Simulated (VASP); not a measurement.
Input of a VASP 6.6.1 run:

The input POSCAR:

```
AlInAs2
1.0
    4.2042102748      0.0000000000      0.0000000000
    0.0000000000      4.2042102748      0.0000000000
    0.0000000000      0.0000000000      5.9483547289
Al As In
1 2 1
Direct
    0.0000000000      0.0000000000      0.0000000000
    0.0000000000      0.5000000000      0.2280573809
    0.5000000000      0.0000000000      0.7719426191
    0.5000000000      0.5000000000      0.5000000000
```

The input INCAR.step1:

```
PREC = Accurate
ENCUT = 600
ISMEAR = -1
SIGMA = 0.02
LREAL = F
LASPH = T
NELM = 100
GGA = PE
ALGO = Normal
EDIFF = 1E-4
LWAVE = T
LCHARG = F
```

Contents of INCAR.step2:

```
PREC = Accurate
ENCUT = 600
EDIFF = 1E-6
ISMEAR = -1
SIGMA = 0.02
LREAL = F
LASPH = T
NELM = 100
ALGO = Normal
ISIF = 3
LWAVE = F
LCHARG = F
METAGGA = R2SCAN
LMIXTAU = T
IBRION = 2
NSW = 80
EDIFFG = -0.005
ISTART = 1
```

File KPOINTS:

```
Automatic mesh
0
Gamma
  6 6 4
```

Potentials or basis: VASP PAW PBE potentials, release 64 (Al, As, In_d).

Launch:

```console
$ cat potpaw_PBE.64/Al/POTCAR potpaw_PBE.64/As/POTCAR potpaw_PBE.64/In_d/POTCAR > POTCAR
$ cp INCAR.step1 INCAR
$ mpirun -np 1 vasp_std > vasp.out
$ cp INCAR.step2 INCAR
$ mpirun -np 1 vasp_std > vasp.out
```

Question: What does it give for the band gap on the k mesh?

Answer: 1.20 eV, direct.

Question: Estimate the relaxed volume.

Answer: 25.47 Å³/atom.

Question: Estimate the space group after relaxing (to 0.05 Å).

Answer: P-4m2 (No. 115).

Question: Predict the relaxed cell.

Answer: a = 4.160 Å, b = 4.160 Å, c = 5.887 Å, α = 90.00°, β = 90.00°, γ = 90.00°.

The path:
| step | energy change (eV) | largest force (eV/Å) | pressure (GPa) | volume (Å³) |
| --- | --- | --- | --- | --- |
| 1 | 0.0000 | 0.0400 | -1.96 | 105.14 |
| 2 | -0.0153 | 0.0150 | 1.10 | 100.32 |
| 3 | -0.0205 | 0.0046 | 0.01 | 101.89 |

Caveat: the PAW data sets were made with another functional, which shifts forces and pressure a little; spin-orbit coupling is left out, which moves the levels of the heavy elements. A k mesh can miss the band edges.

Cost: the r2SCAN cell relaxation behind this (4 atoms in its input) needed 3.7 min (wall time) on one MPI rank of Intel Xeon 6975P-C (Granite Rapids). The host was shared with other jobs.
